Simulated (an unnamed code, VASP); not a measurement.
# FeSi in VASP and in the unnamed code

File INCAR:

```
  PREC = Accurate
  ENCUT = 600
  EDIFF = 1E-6
  ISMEAR = 0
  SIGMA = 0.01
  LREAL = False
  LASPH = True
  NELM = 80
  ALGO = Normal
  ISIF = 3
  LWAVE = False
  LCHARG = False
  GGA = PE
  IVDW = 12
  IBRION = 2
  NSW = 70
  EDIFFG = -0.005
```

The input KPOINTS:

```
regular mesh
0
Gamma
  8 8 8
```

File POSCAR:

```
FeSi
1.0
    4.4479696592      0.0000000000      0.0000000000
    0.0000000000      4.4479696592      0.0000000000
    0.0000000000      0.0000000000      4.4479696592
Fe Si
4 4
Direct
    0.1359900669      0.1359900669      0.1359900669
    0.3640099331      0.8640099331      0.6359900669
    0.6359900669      0.3640099331      0.8640099331
    0.8640099331      0.6359900669      0.3640099331
    0.8407102842      0.8407102842      0.8407102842
    0.6592897158      0.1592897158      0.3407102842
    0.3407102842      0.6592897158      0.1592897158
    0.1592897158      0.3407102842      0.6592897158
```

Input for the unnamed code:

```yaml
crystal:
  lattice:
    - [4.4480344168, 0.0, 0.0]
    - [0.0, 4.4480344168, 0.0]
    - [0.0, 0.0, 4.4480344168]
  atoms:
    - { symbol: Fe, position: [0.1359940211, 0.1359940211, 0.1359940211] }
    - { symbol: Fe, position: [0.3640059789, 0.8640059789, 0.6359940211] }
    - { symbol: Fe, position: [0.6359940211, 0.3640059789, 0.8640059789] }
    - { symbol: Fe, position: [0.8640059789, 0.6359940211, 0.3640059789] }
    - { symbol: Si, position: [0.8407200308, 0.8407200308, 0.8407200308] }
    - { symbol: Si, position: [0.6592799692, 0.1592799692, 0.3407200308] }
    - { symbol: Si, position: [0.3407200308, 0.6592799692, 0.1592799692] }
    - { symbol: Si, position: [0.1592799692, 0.3407200308, 0.6592799692] }
basis:
  ecutwfc: 420
kpoints:
  mp_grid: { grid: [8, 8, 8] }
hamiltonian:
  xc: pbe
  dispersion: d3bj
scf:
  occupations: { method: gaussian, width: 0.01 }
output:
  forces: true
  stress: true
  eigenvalues: true
relax:
  adjacent_minimum: "off"
  f_tol: 0.005
  max_steps: 50
  cell: { stress_tol: 0.05 }
```

Alike in both runs: task relaxation of cell and atoms; functional PBE; dispersion D3(BJ); k mesh 8 × 8 × 8; occupations gaussian, width 0.01 eV; no spin polarisation.

|  | VASP | unnamed code |
| --- | --- | --- |
| version | VASP 6.6.1 | unnamed code |
| potentials or method | VASP PAW PBE potentials, release 64 (Fe, Si) | scalar-relativistic, plane waves, PAW |
| plane-wave cutoff (eV) | 600 | 420 |
| valence electrons in the cell | 48 | 80 |

The unnamed code gave:

* gap on the k mesh at the Fermi level, each at its own relaxed structure (eV): 0.17
* relaxed volume (Å³/atom): 10.66
* relaxed length of the cell vector where the two differ most in proportion (Å): 4.402

Which values does VASP return?

gap on the k mesh at the Fermi level, each at its own relaxed structure (eV): 0.16; relaxed volume (Å³/atom): 10.66; relaxed length of the cell vector where the two differ most in proportion (Å): 4.402.

VASP's potentials hold 48 valence electrons a cell and the unnamed code's 80, so a difference there can come from the potentials and not from the codes.

Time and hardware:

|  | VASP | unnamed code |
| --- | --- | --- |
| wall time | not given | 53 s |
| run on | 1 core | 2 threads |
| processor | Intel Xeon 8259CL | Arm Neoverse V1 |
| launch command | `mpirun -np 1 vasp_std > vasp.out` | `dft run input.yaml --threads 2 --pin off --max-ram 5120MiB --backend cpu --events-out ev --progress --plain --runs-dir out` |

Each run was timed once on a shared host, so it is rough. The unnamed code's time covers its whole relaxation, of 5 steps. The unnamed code was a development build. These times show the scale of the cost.
